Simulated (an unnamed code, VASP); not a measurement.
Si3N4 in VASP and in the unnamed code

The input INCAR:

```
ALGO = Normal ; EDIFF = 1E-6
EDIFFG = -0.01 ; ENCUT = 520
GGA = PE ; IBRION = 2
ISIF = 2 ; ISMEAR = 0
LASPH = T ; LCHARG = F
LREAL = F ; LWAVE = F
NELM = 60 ; NSW = 50
PREC = Accurate ; SIGMA = 0.02
```

File KPOINTS:

```
k-points
0
Gamma
  6 6 6
```

The input POSCAR:

```
Si3N4
1.0
    0.0000000000      3.7321506069      3.7321506069
    3.7321506069      0.0000000000      3.7321506069
    3.7321506069      3.7321506069      0.0000000000
Si N
6 8
Direct
    0.1250000000      0.1250000000      0.6250000000
    0.1250000000      0.6250000000      0.1250000000
    0.6250000000      0.1250000000      0.1250000000
    0.1250000000      0.1250000000      0.1250000000
    0.7500000000      0.7500000000      0.7500000000
    0.5000000000      0.5000000000      0.5000000000
    0.3680177750      0.3680177750      0.3680177750
    0.3540533249      0.8819822250      0.8819822250
    0.8819822250      0.8819822250      0.3540533249
    0.8819822250      0.3540533249      0.8819822250
    0.3680177750      0.3680177750      0.8959466751
    0.3680177750      0.8959466751      0.3680177750
    0.8819822250      0.8819822250      0.8819822250
    0.8959466751      0.3680177750      0.3680177750
```

Input for the unnamed code:

```yaml
crystal:
  lattice:
    - [0.0, 3.7321506069, 3.7321506069]
    - [3.7321506069, 0.0, 3.7321506069]
    - [3.7321506069, 3.7321506069, 0.0]
  atoms:
    - { symbol: Si, position: [0.125, 0.125, 0.625] }
    - { symbol: Si, position: [0.125, 0.625, 0.125] }
    - { symbol: Si, position: [0.625, 0.125, 0.125] }
    - { symbol: Si, position: [0.125, 0.125, 0.125] }
    - { symbol: Si, position: [0.75, 0.75, 0.75] }
    - { symbol: Si, position: [0.5, 0.5, 0.5] }
    - { symbol: "N", position: [0.368017775, 0.368017775, 0.368017775] }
    - { symbol: "N", position: [0.3540533249, 0.881982225, 0.881982225] }
    - { symbol: "N", position: [0.881982225, 0.881982225, 0.3540533249] }
    - { symbol: "N", position: [0.881982225, 0.3540533249, 0.881982225] }
    - { symbol: "N", position: [0.368017775, 0.368017775, 0.8959466751] }
    - { symbol: "N", position: [0.368017775, 0.8959466751, 0.368017775] }
    - { symbol: "N", position: [0.881982225, 0.881982225, 0.881982225] }
    - { symbol: "N", position: [0.8959466751, 0.368017775, 0.368017775] }
basis:
  ecutwfc: 420
kpoints:
  mp_grid: { grid: [6, 6, 6] }
hamiltonian:
  xc: pbe
scf:
  occupations: { method: gaussian, width: 0.02 }
output:
  forces: true
  stress: true
  eigenvalues: true
  write_density: true
  write_potential: true
  elf: true
  volumetric_format: npy
relax:
  adjacent_minimum: "off"
  f_tol: 0.01
  max_steps: 30
```

Alike in both runs: task relaxation of the atoms; functional PBE; k mesh 6 × 6 × 6; occupations gaussian, width 0.02 eV; no spin polarisation.

|  | VASP | unnamed code |
| --- | --- | --- |
| version | VASP 6.6.1 | unnamed code |
| potentials or method | VASP PAW PBE potentials, release 64 (Si, N) | scalar-relativistic, plane waves, PAW |
| plane-wave cutoff (eV) | 520 | 420 |
| valence electrons in the cell | 64 | 64 |

```tsv
	VASP	unnamed code	unnamed code less VASP
gap on the k mesh at the Fermi level, each at its own relaxed structure (eV)	3.85	3.86	+0.015
```

The unnamed code's warnings: stress scf threshold loose.

Cost of the runs:

- unnamed code: 2.7 s of wall time on 4 threads of an Intel Xeon 6975P-C (Granite Rapids), started by `dft run input.yaml --threads 4 --pin off --max-ram 10240MiB --backend cpu --events-out ev --progress --plain --runs-dir out`.

Each run was timed once on a shared host, so it is rough. The unnamed code's time covers its whole relaxation, of 3 steps. The unnamed code was a development build.
